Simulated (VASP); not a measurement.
Input of a VASP 6.6.1 run:

File INCAR:

```
  ALGO = Normal
  EDIFF = 1E-6
  ENCUT = 1300
  GGA = PE
  GGA_COMPAT = F
  ISIF = 2
  ISMEAR = 0
  LASPH = T
  LCHARG = F
  LREAL = F
  LWAVE = F
  NBANDS = 31
  NELM = 120
  PREC = Accurate
  SIGMA = 0.1
```

Contents of KPOINTS:

```
k-points
0
Gamma
  4 4 6
```

The input POSCAR:

```
NaC3
1.0
    2.6022776450     -5.1722382853      0.0000000000
    2.6022776450      5.1722382853      0.0000000000
    0.0000000000      0.0000000000      3.6706017902
Na C
2 6
Direct
    0.6502957164      0.3497042836      0.2500000000
    0.3497042836      0.6502957164      0.7500000000
    0.0362650165      0.9637349835      0.2500000000
    0.9637349835      0.0362650165      0.7500000000
    0.0390039520      0.2345754507      0.2500000000
    0.9609960480      0.7654245493      0.7500000000
    0.2345754507      0.0390039520      0.7500000000
    0.7654245493      0.9609960480      0.2500000000
```

Potentials or basis: VASP PAW PBE potentials, release 64 (Na_sv, C_h).

Run with:

```console
$ cat potpaw_PBE.64/Na_sv/POTCAR potpaw_PBE.64/C_h/POTCAR > POTCAR
$ mpirun -np 1 vasp_std > vasp.out
```

Question: What does it give for the band gap on the k mesh?

Answer: Zero (bands 21 and 22 overlap by 2.08 eV).

Question: What does it give for the largest force?

Answer: 0.010 eV/Å.

Question: Predict the pressure.

Answer: 0.0 GPa.

Stress tensor (GPa, compression positive):
```
-0.07  0.00  0.00
 0.00  0.17  0.00
 0.00  0.00 -0.08
```

Run time: the PBE single point behind this (8 atoms in its input) took 6 min of wall time on one MPI rank of Intel Xeon Platinum 8488C (Sapphire Rapids). The host was shared, so the time is rough.
